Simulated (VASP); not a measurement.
# V2N3 (P-3m1) in VASP: a series of runs

Runs on V2N3. Level: PBEsol. Tasks: single point.

Everything below comes from runs of VASP 6.6.1. Logs are shortened: lines on timing, memory, paths and dates and some standing lists are left out, and cuts for length are marked.

## Step 1: The cell of the first run

The structure is trigonal, space group P-3m1 (No. 164). Conventional cell: a = 2.935 Å, b = 2.935 Å, c = 5.560 Å, α = 90.00°, β = 90.00°, γ = 120.00°. V (site symmetry 3m) has 9 N at 2.01 to 2.84 Å and 9 V at 2.78 to 2.93 Å within 3.0 Å. Within 2.7 Å of N (site symmetry -3m) lie 6 V at 2.02 Å and 2 N at 2.18 Å. N (site symmetry 3m) has 1 N at 1.19 Å within 1.6 Å.

## Step 2: Single point, PBEsol

INCAR

```
SYSTEM = V2N3
PREC = Accurate
ENCUT = 520
EDIFF = 1E-6
ISMEAR = 0
SIGMA = 0.15
LREAL = .False.
LASPH = .True.
NELM = 60
ALGO = Normal
ISIF = 2
LWAVE = .False.
LCHARG = .True.
GGA = PS
LELF = .True.
LVHAR = .True.
NBANDS = 28
```

KPOINTS

```
Automatic mesh
0
Gamma
  24 24 10
  0 0 0
```

POSCAR

```
V2N3
1.0
    2.9345299300      0.0000000000      0.0000000000
   -1.4672649650      2.5413774676      0.0000000000
    0.0000000000      0.0000000000      5.5600943713
V N
2 3
Direct
    0.6666666667      0.3333333333      0.3021155180
    0.3333333333      0.6666666667      0.6978844820
    0.0000000000      0.0000000000      0.5000000000
    0.0000000000      0.0000000000      0.1074399115
    0.0000000000      0.0000000000      0.8925600885
```

Potentials or basis: VASP PAW PBE potentials, release 64 (V_sv, N).

On the command line:

```
cat potpaw_PBE.64/V_sv/POTCAR potpaw_PBE.64/N/POTCAR > POTCAR
mpirun -np 1 vasp_std > vasp.out
```

OUTCAR:

```text
SYSTEM = V2N3
   PREC = Accurate
   ENCUT = 520
   EDIFF = 1E-6
   ISMEAR = 0
   LREAL = .False.
   LASPH = .True.
   NELM = 60
   ISIF = 2
   GGA = PS

 ion  position               nearest neighbor table
   1  0.667  0.333  0.302-   4 2.01   4 2.01   4 2.01   3 2.02   3 2.02   3 2.02   2 2.78   2 2.78
                             2 2.78
   2  0.333  0.667  0.698-   5 2.01   5 2.01   5 2.01   3 2.02   3 2.02   3 2.02   1 2.78   1 2.78
                             1 2.78
   3  0.000  0.000  0.500-   1 2.02   2 2.02   1 2.02   2 2.02   1 2.02   2 2.02
   4  0.000  0.000  0.107-   5 1.19   1 2.01   1 2.01   1 2.01
   5  0.000  0.000  0.893-   4 1.19   2 2.01   2 2.01   2 2.01

  LATTYP: Found a hexagonal cell.
 ALAT       =     2.9345299300
 C/A-ratio  =     1.8947138056

  Lattice vectors:

 A1 = (   2.9345299300,   0.0000000000,   0.0000000000)
 A2 = (  -1.4672649650,   2.5413774676,   0.0000000000)
 A3 = (   0.0000000000,   0.0000000000,   5.5600943713)

Analysis of symmetry for initial positions (statically):
=====================================================================
 Subroutine PRICEL returns:
 Original cell was already a primitive cell.

 Routine SETGRP: Setting up the symmetry group for a
 hexagonal supercell.

 Subroutine GETGRP returns: Found 12 space group operations
 (whereof 12 operations were pure point group operations)
 out of a pool of 24 trial point group operations.

The static configuration has the point symmetry D_3d.

Analysis of symmetry for dynamics (positions and initial velocities):
=====================================================================
 Subroutine PRICEL returns:
 Original cell was already a primitive cell.

 Routine SETGRP: Setting up the symmetry group for a
 hexagonal supercell.

 Subroutine GETGRP returns: Found 12 space group operations
 (whereof 12 operations were pure point group operations)
 out of a pool of 24 trial point group operations.

The dynamic configuration has the point symmetry D_3d.

 Subroutine INISYM returns: Found 12 space group operations
 (whereof 12 operations are pure point group operations),
 and found     1 'primitive' translations

----------------------------------------------------------------------------------------

                                     Primitive cell

  volume of cell :      41.4658

  direct lattice vectors                    reciprocal lattice vectors
     2.934529930  0.000000000  0.000000000     0.340770080  0.196743698  0.000000000
    -1.467264965  2.541377468  0.000000000     0.000000000  0.393487395  0.000000000
     0.000000000  0.000000000  5.560094371     0.000000000  0.000000000  0.179853062

  length of vectors
     2.934529930  2.934529930  5.560094371     0.393487395  0.393487395  0.179853062

  position of ions in fractional coordinates (direct lattice)
     0.666666667  0.333333333  0.302115518
     0.333333333  0.666666667  0.697884482
     0.000000000  0.000000000  0.500000000
     0.000000000  0.000000000  0.107439912
     0.000000000  0.000000000  0.892560088

  ion indices of the primitive-cell ions
   primitive index   ion index
                 1           1
                 2           2
                 3           3
                 4           4
                 5           5

----------------------------------------------------------------------------------------

 KPOINTS: Automatic mesh

Automatic generation of k-mesh.
 Grid dimensions read from file:
 generate k-points for:   24   24   10

 Generating k-lattice:

  Cartesian coordinates                     Fractional coordinates (reciprocal lattice)
     0.014198753  0.008197654  0.000000000     0.041666667  0.000000000  0.000000000
     0.000000000  0.016395308  0.000000000     0.000000000  0.041666667  0.000000000
     0.000000000  0.000000000  0.017985306     0.000000000  0.000000000  0.100000000

  Length of vectors
     0.016395308  0.016395308  0.017985306

  Shift w.r.t. Gamma in fractional coordinates (k-lattice)
     0.000000000  0.000000000  0.000000000

 Subroutine IBZKPT returns following result:
 ===========================================

 Found    558 irreducible k-points:

 Following reciprocal coordinates:
            Coordinates               Weight
  0.000000  0.000000  0.000000      1.000000
  0.041667  0.000000  0.000000      6.000000
  0.083333  0.000000  0.000000      6.000000
  0.125000 -0.000000  0.000000      6.000000
  0.166667  0.000000  0.000000      6.000000
  0.208333  0.000000  0.000000      6.000000
[... 16 lines left out ...]
  0.416667  0.041667  0.000000     12.000000
  0.458333  0.041667  0.000000     12.000000
 [... further k-points ...]
   k-points           NKPTS =    558   k-points in BZ     NKDIM =    558   number of bands    NBANDS=     28
   number of dos      NEDOS =    301   number of ions     NIONS =      5
   total plane-waves  NPLWV =  24192
   dimension x,y,z NGX =    24 NGY =   24 NGZ =   42
   dimension x,y,z NGXF=    48 NGYF=   48 NGZF=   84
   ions per type =               2   3
   NGX,Y,Z   is equivalent  to a cutoff of  13.60, 13.60, 12.56 a.u.
   NGXF,Y,Z  is equivalent  to a cutoff of  27.19, 27.19, 25.12 a.u.
 SYSTEM =  V2N3
   PREC   = accura    normal or accurate (medium, high low for compatibility)
   ISTART =      0    job   : 0-new  1-cont  2-samecut
   ICHARG =      2    charge: 1-file 2-atom 10-const
   ISPIN  =      1    spin polarized calculation?
   LNONCOLLINEAR =      F non collinear calculations
   LSORBIT =      F    spin-orbit coupling
   LASPH  =      T    aspherical Exc in radial PAW
   ENCUT  =  520.0 eV  38.22 Ry    6.18 a.u.   5.46  5.46 10.34*2*pi/ulx,y,z
   NELM   =     60;   NELMIN=  2; NELMDL= -5     # of ELM steps
   EDIFF  = 0.1E-05   stopping-criterion for ELM
   LREAL  =      F    real-space projection
   EDIFFG = 0.1E-04   stopping-criterion for IOM
   NSW    =      0    number of steps for IOM
   IBRION =     -1    ionic relax: 0-MD 1-quasi-New 2-CG
   NFREE  =      0    steps in history (QN), initial steepest desc. (CG)
   ISIF   =      2    stress and relaxation
   ISYM   =      2    0-nonsym 1-usesym 2-fastsym
   POTIM  = 0.5000    time-step for ionic-motion
   TEBEG  =    0.0;   TEEND  =   0.0 temperature during run
   PSTRESS=    0.0 pullay stress
   NELECT =      41.0000    total number of electrons
   NUPDOWN=      -1.0000    fix difference up-down
   EMIN   =  10.00;   EMAX   =-10.00  energy-range for DOS
   EFERMI =   0.00;   METHOD = LEGACY
   ISMEAR =     0;   SIGMA  =   0.15  broadening in eV -4-tet -1-fermi 0-gaus
   EFERMI_NEDOS =   21; number of points for ismear=-14 and -15
   IALGO  =     38    algorithm
   IMIX   =      4    mixing-type and parameters
     AMIX     =   0.40;   BMIX     =  1.00
     AMIX_MAG =   1.60;   BMIX_MAG =  1.00
  volume/ion in A,a.u.               =       8.29        55.96
  Fermi-wavevector in a.u.,A,eV,Ry     =   1.630946  3.082040 36.191276  2.659984
  Thomas-Fermi vector in A             =   2.723163
   LORBIT       =      0    0 simple, 1 ext, 2 COOP (PROOUT), +10 PAW based schemes
   GGA     = PS    functional components
   LHFCALC =     F    Hartree Fock is set to
   AEXX    =    0.0000 exact exchange contribution
   IVDW    =     0    specifies the selected vdW correction
   LEPSILON=     F    determine dielectric tensor
   LRPA    =     F    only Hartree local field effects (RPA)
 non-spin polarized calculation
 Gauss-broadening in eV      SIGMA  =   0.15
  energy-cutoff  :      520.00
  volume of cell :       41.47
 maximum number of plane-waves:      1172
 NGX is ok and might be reduce to    24

 number of electron      40.9999987 magnetization

 Free energy of the ion-electron system (eV)
  ---------------------------------------------------
  ext. energy  EPLUGINS =         0.00000000
  ---------------------------------------------------
  free energy    TOTEN  =       -48.16857841 eV

  energy without entropy =      -48.13426125  energy(sigma->0) =      -48.15141983

 E-fermi :  10.9065     XC(G=0): -13.5335

 val. band max:       10.9059607720   @ k =   0.2917   0.0833   0.0000
 cond. band min:      10.9076401987   @ k =   0.2917   0.2083   0.1000
 fundamental gap:      0.0016794267
 Fermi energy:        10.9065479150

 k-point     1 :       0.0000    0.0000    0.0000
  band No.  band energies     occupation
      1     -53.7852      2.00000
      2     -53.7158      2.00000
      3     -27.9443      2.00000
      4     -27.6422      2.00000
      5     -27.6422      2.00000
      6     -27.5956      2.00000
[... 20 lines left out ...]
     27      14.6088      0.00000
     28      15.3185      0.00000

 k-point     2 :       0.0417    0.0000    0.0000
  band No.  band energies     occupation
      1     -53.7841      2.00000
      2     -53.7153      2.00000
      3     -27.9421      2.00000
      4     -27.6509      2.00000
      5     -27.6445      2.00000
      6     -27.6017      2.00000
[... 20 lines left out ...]
     27      14.6036      0.00000
     28      15.3340      0.00000

 k-point     3 :       0.0833    0.0000    0.0000
  band No.  band energies     occupation
      1     -53.7809      2.00000
      2     -53.7137      2.00000
      3     -27.9356      2.00000
      4     -27.6748      2.00000
      5     -27.6511      2.00000
      6     -27.6191      2.00000
[... 20 lines left out ...]
     27      14.5919      0.00000
     28      15.2805      0.00000

 k-point     4 :       0.1250   -0.0000    0.0000
  band No.  band energies     occupation
      1     -53.7757      2.00000
      2     -53.7111      2.00000
      3     -27.9258      2.00000
      4     -27.7105      2.00000
      5     -27.6613      2.00000
      6     -27.6460      2.00000
[... 578 lines left out ...]
     27      14.4819      0.00000
     28      14.8618      0.00000

 k-point    23 :       0.4167    0.0417    0.0000
  band No.  band energies     occupation
      1     -53.7161      2.00000
      2     -53.6907      2.00000
      3     -28.0578      2.00000
      4     -27.9782      2.00000
      5     -27.7583      2.00000
      6     -27.6986      2.00000
[... 20 lines left out ...]
     27      14.5938      0.00000
     28      14.9124      0.00000

 k-point    24 :       0.4583    0.0417    0.0000
  band No.  band energies     occupation
      1     -53.7130      2.00000
      2     -53.6906      2.00000
      3     -28.0709      2.00000
      4     -27.9881      2.00000
      5     -27.7617      2.00000
      6     -27.6900      2.00000
[... 20 lines left out ...]
     27      14.6655      0.00000
     28      14.9448      0.00000

 [... further k-points ...]

------------------------ aborting loop because EDIFF is reached ----------------------------------------

  FORCE on cell =-STRESS in cart. coord.  units (eV):
  Direction    XX          YY          ZZ          XY          YZ          ZX
  --------------------------------------------------------------------------------------
  -------------------------------------------------------------------------------------
  Total       -4.6640471     -4.6640471     27.5053837      0.0000000      0.0000000      0.0000000
  in kB     -180.2119691   -180.2119691   1062.7678508      0.0000000      0.0000000      0.0000000
  external PRESSURE =     234.1146375 kB  Pullay stress =       0.0000000 kB

 VOLUME and BASIS-vectors are now :
 -----------------------------------------------------------------------------
  energy-cutoff  :      520.00
  volume of cell :       41.47
      direct lattice vectors                 reciprocal lattice vectors
     2.934529930  0.000000000  0.000000000     0.340770080  0.196743698  0.000000000
    -1.467264965  2.541377468  0.000000000     0.000000000  0.393487395  0.000000000
     0.000000000  0.000000000  5.560094371     0.000000000  0.000000000  0.179853062

 POSITION                                       TOTAL-FORCE (eV/Angst)
 -----------------------------------------------------------------------------------
      1.46726      0.84713      1.67979        -0.000000      0.000000      1.055506
     -0.00000      1.69425      3.88030         0.000000      0.000000     -1.055506
      0.00000      0.00000      2.78005         0.000000      0.000000      0.000000
      0.00000      0.00000      0.59738         0.000000     -0.000000      7.028065
      0.00000      0.00000      4.96272         0.000000      0.000000     -7.028065
 -----------------------------------------------------------------------------------
    total drift:                               -0.000000      0.000000      0.000000

  FREE ENERGIE OF THE ION-ELECTRON SYSTEM (eV)
  ---------------------------------------------------
  free  energy   TOTEN  =       -48.1685784078 eV

  energy  without entropy=      -48.1342612504  energy(sigma->0) =      -48.15141983
```

It took 5.4 min on 1 thread of Intel Xeon 8481C, shared host; peak memory 0.6 GiB.

What came out:

```yaml
Free_energy: -48.1686 eV
Pressure: 23.4 GPa
Largest_force: 7.028 eV/Å
Band_gap_on_the_k_mesh: zero (an odd number of electrons rules out a gap without spin polarisation)
```

Forces in eV/Å, atoms in the order of the input:
```
V    0.000  0.000  1.056
V    0.000  0.000 -1.056
N    0.000  0.000  0.000
N    0.000  0.000  7.028
N    0.000  0.000 -7.028
```

Stress tensor (GPa, compression positive):
```
-18.02   0.00   0.00
  0.00 -18.02   0.00
  0.00   0.00 106.28
```

Caveat: the standard files for N, O and F lose accuracy on very short bonds; the stress differs along the axes, from -18 to 106 GPa; the PAW data sets were made with another functional, which shifts forces and pressure a little; an odd number of electrons without spin polarisation forces a metal; a magnetic or distorted state may lie lower; the run has no spin polarisation.

## Step 3: Single point, PBEsol

INCAR

```
  ALGO = Normal
  EDIFF = 1E-6
  ENCUT = 520
  GGA = PS
  ISIF = 2
  ISMEAR = 0
  LASPH = True
  LCHARG = False
  LREAL = False
  LWAVE = False
  NBANDS = 28
  NELM = 80
  PREC = Accurate
  SIGMA = 0.15
```

KPOINTS

```
k-points
0
Gamma
  24 24 10
```

POSCAR, as its differences from that of step 2:

```diff
@@ -2,5 +2,5 @@
 1.0
-    2.9345299300      0.0000000000      0.0000000000
-   -1.4672649650      2.5413774676      0.0000000000
-    0.0000000000      0.0000000000      5.5600943713
+    2.6158797138      0.0000000000      0.0000000000
+   -1.3079398569      2.2654182854      0.0000000000
+    0.0000000000      0.0000000000      6.9971906928
 V N
```

Potentials or basis: VASP PAW PBE potentials, release 64 (V_sv, N).

On the command line:

```
cat potpaw_PBE.64/V_sv/POTCAR potpaw_PBE.64/N/POTCAR > POTCAR
mpirun -np 1 vasp_std > vasp.out
```

Wall time 7.4 min (1 thread of Intel Xeon 8481C, shared host); peak memory 0.58 GiB.

Results (log left out):

- Free energy: -47.9909 eV
- Pressure: -9.8 GPa
- Largest force: 1.957 eV/Å
- Band gap on the k mesh: zero (an odd number of electrons rules out a gap without spin polarisation)

Forces in eV/Å, atoms in the order of the input:
```
V    0.000  0.000 -1.400
V    0.000  0.000  1.400
N    0.000  0.000  0.000
N    0.000  0.000 -1.957
N    0.000  0.000  1.957
```

Stress tensor (GPa, compression positive):
```
 28.81   0.00   0.00
  0.00  28.81   0.00
  0.00   0.00 -87.06
```

Levels at points of the mesh, in eV from the Fermi level:
```
           k point  band 17  band 18  band 19  band 20  band 21  band 22  band 23  band 24  band 25  band 26
(0.00, 0.00, 0.00)    -1.55    -1.08    -1.02    -1.02     0.17     1.20     1.20     2.46     2.46     3.92
(0.50, 0.00, 0.00)    -3.67    -1.87    -1.36    -0.74    -0.45     2.87     2.96     3.15     3.61     3.80
(0.00, 0.00, 0.50)    -2.11    -2.11    -0.24    -0.24     0.49     0.74     0.74     2.41     2.41     3.80
(0.50, 0.00, 0.50)    -2.85    -2.48    -2.39    -0.12     0.34     2.45     2.64     3.09     3.24     3.30
```

Caveat: the stress differs along the axes, from -87 to 29 GPa; the PAW data sets were made with another functional, which shifts forces and pressure a little; an odd number of electrons without spin polarisation forces a metal; a magnetic or distorted state may lie lower; the run has no spin polarisation.
